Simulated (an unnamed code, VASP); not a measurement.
# Two plane-wave programs on AgI

INCAR

```
SYSTEM = AgI
ALGO     = Normal         ! electronic algorithm
EDIFF    = 1E-6           ! SCF threshold, eV
ENCUT    = 500            ! plane-wave cutoff, eV
GGA      = CA             ! functional
GGA_COMPAT= .FALSE.      
ISIF     = 2              ! what is computed and relaxed
ISMEAR   = 0              ! smearing method
LASPH    = .TRUE.         ! aspherical terms in the spheres
LCHARG   = .FALSE.        ! write CHGCAR
LREAL    = .FALSE.        ! projectors in reciprocal space
LWAVE    = .FALSE.        ! write WAVECAR
NBANDS   = 16             ! bands
NELM     = 120            ! most SCF steps
PREC     = Accurate       ! precision mode
SIGMA    = 0.1            ! smearing width, eV
```

The input KPOINTS:

```
k-points
0
G
  6 6 6
  0 0 0
```

POSCAR

```
AgI
1.0
   -2.3945800000      2.3945800000      3.1947730000
    2.3945800000     -2.3945800000      3.1947730000
    2.3945800000      2.3945800000     -3.1947730000
Ag I
1 1
Direct
    0.2500000000      0.7500000000      0.5000000000
    0.0000000000      0.0000000000      0.0000000000
```

Input for the unnamed code:

```yaml
crystal:
  lattice:
    - [-2.39458, 2.39458, 3.194773]
    - [2.39458, -2.39458, 3.194773]
    - [2.39458, 2.39458, -3.194773]
  atoms:
    - { symbol: Ag, position: [0.25, 0.75, 0.5] }
    - { symbol: I, position: [0.0, 0.0, 0.0] }
basis:
  ecutwfc: 420
kpoints:
  mp_grid: { grid: [6, 6, 6] }
hamiltonian:
  xc: lda
scf:
  occupations: { method: gaussian, width: 0.1 }
output:
  forces: true
  stress: true
  eigenvalues: true
```

Alike in both runs: task single point; functional LDA; k mesh 6 × 6 × 6; occupations gaussian, width 0.1 eV; no spin polarisation.

```csv
,VASP,unnamed code
version,VASP 6.6.1,unnamed code
potentials or method,"VASP PAW LDA potentials, release 64 (Ag, I), cutoff 500 eV","scalar-relativistic, plane waves, PAW"
valence electrons in the cell,18,36
```

VASP gave:

- gap on the k mesh at the Fermi level (eV): 1.04
- least direct gap on the mesh (eV): 1.04
- pressure (GPa): -3.9
- traceless stress, the component that is largest in VASP (GPa): 0.44

Estimate the unnamed code's values.

gap on the k mesh at the Fermi level (eV): 1.00; least direct gap on the mesh (eV): 1.00; pressure (GPa): -3.9; traceless stress, the component that is largest in VASP (GPa): 0.44.

LDA's correlation is that of Perdew and Zunger in VASP and of Perdew and Wang (1992) in the unnamed code. VASP's potentials hold 18 valence electrons a cell and the unnamed code's 36, so a difference there can come from the potentials and not from the codes.

Neither program's run includes spin-orbit coupling.
